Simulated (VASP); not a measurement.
Co:

```
CELL_PARAMETERS angstrom
2.49352 0.00000 0.00000
-1.24676 2.15945 0.00000
0.00000 0.00000 4.02778
ATOMIC_POSITIONS crystal
Co 0.33333 0.66667 0.25000
Co 0.66667 0.33333 0.75000
```

Base run:

* Program: VASP 6.6.1
* Functional: PBE
* Potentials or basis: VASP PAW PBE potentials, release 64 (Co)
* Cutoff: 520 eV
* k mesh: 14 × 14 × 8
* Occupations: gaussian, width 0.1 eV
* Spin: collinear spin, ferromagnetic start
* Starting moments: [1.69, 1.69] μB

Its results: pressure -1.0 GPa; net moment 3.14 μB per cell; site moments Co +1.59 μB.

**Question.** After a change of settings the same cell gave: pressure 0.4 GPa; net moment 2.74 μB per cell; site moments Co +1.38 μB. Which change was it?
A. occupations from gaussian, width 0.1 eV to gaussian, width 0.3 eV; further incar settings from ALGO = Normal; EDIFF = 1e-06; NBANDS = 20 to ALGO = Normal; EDIFF = 1e-07; NBANDS = 20
B. occupations from gaussian, width 0.1 eV to fermi-dirac, width 0.3 eV
C. occupations from gaussian, width 0.1 eV to gaussian, width 0.03 eV

**Answer.** B.

Caveats: so wide a smearing shifts energies and pressures (at least some runs).

Timing: 6 timed runs behind this (PBE single point; inputs of 2 atoms) took 38 to 46 s of wall time each (median 41 s), on one MPI rank of Intel Xeon 6975P-C (Granite Rapids). Launch command: `mpirun -np 1 vasp_std > vasp.out`. The hosts were shared with other jobs, which can slow a run.
